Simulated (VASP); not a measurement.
Crystal: GaBAs2.

```xyz
4
Lattice="3.6616 0.0000 0.0000 0.0000 3.6616 0.0000 0.0000 0.0000 5.3548" Properties=species:S:1:pos:R:3 pbc="T T T"
B     0.0000    0.0000    0.0000
As    0.0000    1.8308    1.1458
As    1.8308    0.0000    4.2090
Ga    1.8308    1.8308    2.6774
```

Base run:

| Property | Result |
| --- | --- |
| Program | VASP 6.6.1 |
| Functional | PBE |
| Potentials or basis | VASP PAW PBE potentials, release 64 (B, As, Ga_d) |
| Cutoff | 500 eV |
| k mesh | 5 × 5 × 5 |
| Occupations | gaussian, width 0.01 eV |
| Spin | no spin polarisation |

Its results: band gap on the k mesh 0.67 eV (least direct gap 0.69 eV); pressure 2.8 GPa.

**Question.** The run is repeated on the same cell with these changes: functional from PBE to r2SCAN; cutoff from 500 eV to 550 eV; k mesh from 5 × 5 × 5 to 6 × 6 × 4. What comes out?

**Answer.** Band gap on the k mesh 0.77 eV (least direct gap 0.95 eV); pressure 0.1 GPa.

Several settings changed at once.

Caveats: semilocal functionals underestimate gaps, and a narrow one can read as zero; the PAW data sets were made with another functional, which shifts forces and pressure a little (at least some runs).

A k mesh can miss the band edges.

Wall time of the runs with 4 atoms in the input: PBE single point, 41 s on one MPI rank of Intel Xeon 8481C; r2SCAN single point, 2.5 min on one MPI rank of Intel Xeon (Emerald Rapids). Launch command: `mpirun -np 1 vasp_std > vasp.out`. Each time covers all that its run computed. The hosts were shared, so the times are rough.
